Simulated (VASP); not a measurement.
# Bi (P6_3/mmc) in VASP: further runs, part 2 of 3

VASP 6.6.1.

### 3 Single point, r2SCAN

This run uses another cell than the first one, of 30.89 Å³/atom.

File POSCAR:

```
Bi
1.0
    3.4939459572      0.0000000000      0.0000000000
   -1.7469729786      3.0258459584      0.0000000000
    0.0000000000      0.0000000000      5.8433888594
Bi
2
Direct
    0.3333333333      0.6666666667      0.2500000000
    0.6666666667      0.3333333333      0.7500000000
```

File INCAR.step1:

```
SYSTEM = Bi
PREC     = Accurate       ! precision mode
ENCUT    = 520            ! plane-wave cutoff, eV
ISMEAR   = 0              ! smearing method
SIGMA    = 0.1            ! smearing width, eV
LREAL    = .FALSE.        ! projectors in reciprocal space
LASPH    = .TRUE.         ! aspherical terms in the spheres
NELM     = 60             ! most SCF steps
NBANDS   = 22             ! bands
GGA      = PE             ! functional
ALGO     = Normal         ! electronic algorithm
EDIFF    = 1E-4           ! SCF threshold, eV
LWAVE    = .TRUE.         ! write WAVECAR
LCHARG   = .FALSE.        ! write CHGCAR
```

File INCAR.step2:

```
SYSTEM = Bi
PREC     = Accurate       ! precision mode
ENCUT    = 520            ! plane-wave cutoff, eV
EDIFF    = 1E-7           ! SCF threshold, eV
ISMEAR   = 0              ! smearing method
SIGMA    = 0.1            ! smearing width, eV
LREAL    = .FALSE.        ! projectors in reciprocal space
LASPH    = .TRUE.         ! aspherical terms in the spheres
NELM     = 60             ! most SCF steps
ALGO     = Normal         ! electronic algorithm
ISIF     = 2              ! what is computed and relaxed
LWAVE    = .FALSE.        ! write WAVECAR
LCHARG   = .TRUE.         ! write CHGCAR
METAGGA  = R2SCAN         ! meta-GGA
LMIXTAU  = .TRUE.       
LELF     = .TRUE.         ! ELF
LVHAR    = .TRUE.       
NBANDS   = 22             ! bands
ISTART   = 1
```

File KPOINTS:

```
regular mesh
0
G
  6 6 4
  0 0 0
```

Potentials or basis: VASP PAW PBE potentials, release 64 (Bi_d).

On the command line:

```sh
$ cat potpaw_PBE.64/Bi_d/POTCAR > POTCAR
$ cp INCAR.step1 INCAR
$ mpirun -np 1 vasp_std > vasp.out
$ cp INCAR.step2 INCAR
$ mpirun -np 1 vasp_std > vasp.out
```

OUTCAR:

```text
SYSTEM = Bi
   PREC = Accurate
   ENCUT = 520
   EDIFF = 1E-7
   ISMEAR = 0
   LREAL = .FALSE.
   LASPH = .TRUE.
   NELM = 60
   ISIF = 2
   METAGGA = R2SCAN
   ISTART = 1

 ion  position               nearest neighbor table
   1  0.333  0.667  0.250-   2 3.55   2 3.55   2 3.55   2 3.55   2 3.55   2 3.55
   2  0.667  0.333  0.750-   1 3.55   1 3.55   1 3.55   1 3.55   1 3.55   1 3.55

  LATTYP: Found a hexagonal cell.
 ALAT       =     3.4939459572
 C/A-ratio  =     1.6724325250

  Lattice vectors:

 A1 = (   3.4939459572,   0.0000000000,   0.0000000000)
 A2 = (  -1.7469729786,   3.0258459584,   0.0000000000)
 A3 = (   0.0000000000,   0.0000000000,   5.8433888594)

Analysis of symmetry for initial positions (statically):
=====================================================================
 Subroutine PRICEL returns:
 Original cell was already a primitive cell.

 Routine SETGRP: Setting up the symmetry group for a
 hexagonal supercell.

 Subroutine GETGRP returns: Found 24 space group operations
 (whereof 12 operations were pure point group operations)
 out of a pool of 24 trial point group operations.

The static configuration has the point symmetry D_3d.
 The point group associated with its full space group is D_6h.

Analysis of symmetry for dynamics (positions and initial velocities):
=====================================================================
 Subroutine PRICEL returns:
 Original cell was already a primitive cell.

 Routine SETGRP: Setting up the symmetry group for a
 hexagonal supercell.

 Subroutine GETGRP returns: Found 24 space group operations
 (whereof 12 operations were pure point group operations)
 out of a pool of 24 trial point group operations.

The dynamic configuration has the point symmetry D_3d.
 The point group associated with its full space group is D_6h.

 Subroutine INISYM returns: Found 24 space group operations
 (whereof 12 operations are pure point group operations),
 and found     1 'primitive' translations

----------------------------------------------------------------------------------------

                                     Primitive cell

  volume of cell :      61.7771

  direct lattice vectors                    reciprocal lattice vectors
     3.493945957  0.000000000  0.000000000     0.286209350  0.165243045  0.000000000
    -1.746972979  3.025845958  0.000000000     0.000000000  0.330486090  0.000000000
     0.000000000  0.000000000  5.843388859     0.000000000  0.000000000  0.171133571

  length of vectors
     3.493945957  3.493945957  5.843388859     0.330486090  0.330486090  0.171133571

  position of ions in fractional coordinates (direct lattice)
     0.333333333  0.666666667  0.250000000
     0.666666667  0.333333333  0.750000000

  ion indices of the primitive-cell ions
   primitive index   ion index
                 1           1
                 2           2

----------------------------------------------------------------------------------------

 KPOINTS: regular mesh

Automatic generation of k-mesh.
 Grid dimensions read from file:
 generate k-points for:    6    6    4

 Generating k-lattice:

  Cartesian coordinates                     Fractional coordinates (reciprocal lattice)
     0.047701558  0.027540508  0.000000000     0.166666667  0.000000000  0.000000000
     0.000000000  0.055081015  0.000000000     0.000000000  0.166666667  0.000000000
     0.000000000  0.000000000  0.042783393     0.000000000  0.000000000  0.250000000

  Length of vectors
     0.055081015  0.055081015  0.042783393

  Shift w.r.t. Gamma in fractional coordinates (k-lattice)
     0.000000000  0.000000000  0.000000000

 Subroutine IBZKPT returns following result:
 ===========================================

 Found     21 irreducible k-points:

 Following reciprocal coordinates:
            Coordinates               Weight
  0.000000  0.000000  0.000000      1.000000
  0.166667  0.000000  0.000000      6.000000
  0.333333 -0.000000  0.000000      6.000000
  0.500000 -0.000000  0.000000      3.000000
  0.166667  0.166667  0.000000      6.000000
  0.333333  0.166667  0.000000     12.000000
[... 13 lines left out ...]
  0.333333  0.166667  0.500000     12.000000
  0.333333  0.333333  0.500000      2.000000
   k-points           NKPTS =     21   k-points in BZ     NKDIM =     21   number of bands    NBANDS=     22
   number of dos      NEDOS =    301   number of ions     NIONS =      2
   total plane-waves  NPLWV =  37632
   dimension x,y,z NGX =    28 NGY =   28 NGZ =   48
   dimension x,y,z NGXF=    56 NGYF=   56 NGZF=   96
   ions per type =               2
   NGX,Y,Z   is equivalent  to a cutoff of  13.32, 13.32, 13.66 a.u.
   NGXF,Y,Z  is equivalent  to a cutoff of  26.65, 26.65, 27.31 a.u.
 SYSTEM =  Bi
   PREC   = accura    normal or accurate (medium, high low for compatibility)
   ISTART =      1    job   : 0-new  1-cont  2-samecut
   ICHARG =      0    charge: 1-file 2-atom 10-const
   ISPIN  =      1    spin polarized calculation?
   LNONCOLLINEAR =      F non collinear calculations
   LSORBIT =      F    spin-orbit coupling
   LASPH  =      T    aspherical Exc in radial PAW
   ENCUT  =  520.0 eV  38.22 Ry    6.18 a.u.   6.50  6.50 10.86*2*pi/ulx,y,z
   NELM   =     60;   NELMIN=  2; NELMDL=  0     # of ELM steps
   EDIFF  = 0.1E-06   stopping-criterion for ELM
   LREAL  =      F    real-space projection
   EDIFFG = 0.1E-05   stopping-criterion for IOM
   NSW    =      0    number of steps for IOM
   IBRION =     -1    ionic relax: 0-MD 1-quasi-New 2-CG
   NFREE  =      0    steps in history (QN), initial steepest desc. (CG)
   ISIF   =      2    stress and relaxation
   ISYM   =      2    0-nonsym 1-usesym 2-fastsym
   POTIM  = 0.5000    time-step for ionic-motion
   TEBEG  =    0.0;   TEEND  =   0.0 temperature during run
   PSTRESS=    0.0 pullay stress
   NELECT =      30.0000    total number of electrons
   NUPDOWN=      -1.0000    fix difference up-down
   EMIN   =  10.00;   EMAX   =-10.00  energy-range for DOS
   EFERMI =   0.00;   METHOD = LEGACY
   ISMEAR =     0;   SIGMA  =   0.10  broadening in eV -4-tet -1-fermi 0-gaus
   EFERMI_NEDOS =   21; number of points for ismear=-14 and -15
   IALGO  =     38    algorithm
   IMIX   =      4    mixing-type and parameters
     AMIX     =   0.40;   BMIX     =  1.00
     AMIX_MAG =   1.60;   BMIX_MAG =  1.00
  volume/ion in A,a.u.               =      30.89       208.45
  Fermi-wavevector in a.u.,A,eV,Ry     =   1.286785  2.431671 22.528739  1.655816
  Thomas-Fermi vector in A             =   2.418839
   LORBIT       =      0    0 simple, 1 ext, 2 COOP (PROOUT), +10 PAW based schemes
   METAGGA = R2SCAN    functional components
   LHFCALC =     F    Hartree Fock is set to
   AEXX    =    0.0000 exact exchange contribution
   IVDW    =     0    specifies the selected vdW correction
   LEPSILON=     F    determine dielectric tensor
   LRPA    =     F    only Hartree local field effects (RPA)
 non-spin polarized calculation
 Gauss-broadening in eV      SIGMA  =   0.10
  energy-cutoff  :      520.00
  volume of cell :       61.78
 maximum number of plane-waves:      1702
 NGX is ok and might be reduce to    28
   NGX = 13   NGY = 13   NGZ = 21

 number of electron      29.9999995 magnetization

 Free energy of the ion-electron system (eV)
  ---------------------------------------------------
  ext. energy  EPLUGINS =         0.00000000
  ---------------------------------------------------
  free energy    TOTEN  =      -116.61392853 eV

  energy without entropy =     -116.60888831  energy(sigma->0) =     -116.61140842

 E-fermi :   8.3055     XC(G=0): -11.1387

 val. band max:        8.3003280831   @ k =   0.5000  -0.0000   0.0000
 cond. band min:       8.3756869789   @ k =   0.1667   0.0000   0.0000
 fundamental gap:      0.0753588958
 Fermi energy:         8.3055129181

 k-point     1 :       0.0000    0.0000    0.0000
  band No.  band energies     occupation
      1     -15.8171      2.00000
      2     -15.8120      2.00000
      3     -15.8120      2.00000
      4     -15.8037      2.00000
      5     -15.8031      2.00000
      6     -15.8031      2.00000
[... 14 lines left out ...]
     21      18.1234      0.00000
     22      19.2685      0.00000
[... 477 lines left out ...]
  band No.  band energies     occupation
      1     -15.8123      2.00000
      2     -15.8123      2.00000
      3     -15.7567      2.00000
      4     -15.7567      2.00000
      5     -15.7310      2.00000
      6     -15.7310      2.00000
[... 14 lines left out ...]
     21      16.2151      0.00000
     22      16.2151      0.00000

------------------------ aborting loop because EDIFF is reached ----------------------------------------

  FORCE on cell =-STRESS in cart. coord.  units (eV):
  Direction    XX          YY          ZZ          XY          YZ          ZX
  --------------------------------------------------------------------------------------
  -------------------------------------------------------------------------------------
  Total       -0.0844578     -0.0844578      0.1492973     -0.0000000      0.0000000     -0.0000000
  in kB       -2.1903966     -2.1903966      3.8719946     -0.0000000      0.0000000     -0.0000000
  external PRESSURE =      -0.1695995 kB  Pullay stress =       0.0000000 kB

 VOLUME and BASIS-vectors are now :
 -----------------------------------------------------------------------------
  energy-cutoff  :      520.00
  volume of cell :       61.78
      direct lattice vectors                 reciprocal lattice vectors
     3.493945957  0.000000000  0.000000000     0.286209350  0.165243045  0.000000000
    -1.746972979  3.025845958  0.000000000     0.000000000  0.330486090  0.000000000
     0.000000000  0.000000000  5.843388859     0.000000000  0.000000000  0.171133571

 POSITION                                       TOTAL-FORCE (eV/Angst)
 -----------------------------------------------------------------------------------
     -0.00000      2.01723      1.46085         0.000000     -0.000000      0.000000
      1.74697      1.00862      4.38254        -0.000000      0.000000      0.000000
 -----------------------------------------------------------------------------------
    total drift:                               -0.000000      0.000000      0.000000

  FREE ENERGIE OF THE ION-ELECTRON SYSTEM (eV)
  ---------------------------------------------------
  free  energy   TOTEN  =      -116.6139285302 eV

  energy  without entropy=     -116.6088883071  energy(sigma->0) =     -116.61140842
```

Run time: 4.5 min. Hardware: 1 thread of Intel Xeon 8259CL, shared host; peak memory 0.2 GiB.

What came out:

- Free energy: -116.6139 eV
- Pressure: 0.0 GPa
- Band gap on the k mesh: zero (bands 15 and 16 overlap by 7.52 eV)

Caveat: the PAW data sets were made with another functional, which shifts forces and pressure a little; spin-orbit coupling is left out, which moves the levels of the heavy elements.

(Part 2 of 3 ends here.)
